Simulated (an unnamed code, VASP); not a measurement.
One calculation of In2TeBr4, two programs

```xyz
7
Lattice="-3.2557 3.2557 6.0031 3.2557 -3.2557 6.0031 3.2557 3.2557 -6.0031" Properties=species:S:1:pos:R:3 pbc="T T T"
In    0.0000    0.0000    0.0000
In    0.0000    3.2557    3.0015
Te    3.2557    0.0000    3.0015
Br    0.0000    0.0000    3.1991
Br    0.0000    0.0000    8.8070
Br    0.0000    3.2557   -0.2482
Br    0.0000    3.2557    6.2513
```

Alike in both runs: functional PBE; k mesh 3 × 3 × 3; occupations gaussian, width 0.15 eV; no spin polarisation.

The unnamed code relaxed the structure, and its values are those at the end. VASP's run is a single point on that final structure, the one shown.

|  | VASP | unnamed code |
| --- | --- | --- |
| version | VASP 6.6.1 | unnamed code |
| potentials or method | VASP PAW PBE potentials, release 64 (In_d, Te, Br) | scalar-relativistic, plane waves, PAW |
| plane-wave cutoff (eV) | 500 | 420 |
| valence electrons in the cell | 60 | 70 |

```tsv
	VASP	unnamed code	unnamed code less VASP
gap on the k mesh at the Fermi level (eV)	none	none	-
pressure (GPa)	0.2	0.3	+0.03
rms of the force components (eV/Å)	0.015	0.016	+0.0001
```

A gap of «none» marks a metal or a gap that the smearing closes. With one functional, cell and mesh, what is left measures potentials, basis and numerics. VASP's potentials hold 60 valence electrons a cell and the unnamed code's 70, so a difference there can come from the potentials and not from the codes.

The k mesh is coarse, so the values compare programs but aren't converged. Neither program's run includes spin-orbit coupling.

How long it took:

|  | unnamed code | VASP |
| --- | --- | --- |
| wall time | 280 s | not given |
| run on | 1 thread | 1 core |
| processor | AMD EPYC (Zen 3) | Intel Xeon 8259CL |
| launch command | `dft run input.yaml --threads 1 --pin off --max-ram 2560MiB --backend cpu --events-out ev --progress --plain --runs-dir out` | `mpirun -np 1 vasp_std > vasp.out` |

Each time is that of a single run on a host shared with other jobs, which can slow it. The unnamed code's time covers its whole relaxation, of 13 steps. The unnamed code was a development build.
